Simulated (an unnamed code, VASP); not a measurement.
Two plane-wave programs on Zr4ZnPd

```
Zr Zn Pd
1.0
     0.00000    3.96963    3.96963
     3.96963    0.00000    3.96963
     3.96963    3.96963    0.00000
Zr Zn Pd
4 1 1
Direct
  0.12543 0.62486 0.62486
  0.62486 0.62486 0.62486
  0.62486 0.12543 0.62486
  0.62486 0.62486 0.12543
  0.25000 0.25000 0.25000
  0.00000 0.00000 0.00000
```

Alike in both runs: task relaxation of cell and atoms; functional PBE; k mesh 8 × 8 × 8; occupations gaussian, width 0.1 eV; no spin polarisation.

|  | VASP | unnamed code |
| --- | --- | --- |
| version | VASP 6.6.1 | unnamed code |
| potentials or method | VASP PAW PBE potentials, release 64 (Zr_sv, Zn, Pd) | scalar-relativistic, plane waves, PAW |
| plane-wave cutoff (eV) | 600 | 420 |
| valence electrons in the cell | 70 | 78 |

|  | VASP | unnamed code | unnamed code less VASP |
| --- | --- | --- | --- |
| gap on the k mesh at the Fermi level, each at its own relaxed structure (eV) | none | none | - |
| relaxed volume (Å³/atom) | 20.98 | 20.96 | -0.021 |
| relaxed length of the cell vector where the two differ most in proportion (Å) | 5.626 | 5.624 | -0.0019 |

A gap of «none» marks a metal or a gap that the smearing closes. VASP's potentials hold 70 valence electrons a cell and the unnamed code's 78, so a difference there can come from the potentials and not from the codes.

Run times:

- unnamed code: 72 s of wall time on 1 thread of an Arm Neoverse V1, started by `dft run input.yaml --threads 1 --pin off --max-ram 2560MiB --backend cpu --events-out ev --progress --plain --runs-dir out`.

Each run was timed once on a host shared with other jobs, which can slow it. The unnamed code's time covers its whole relaxation, of 4 steps. The unnamed code was a development build.
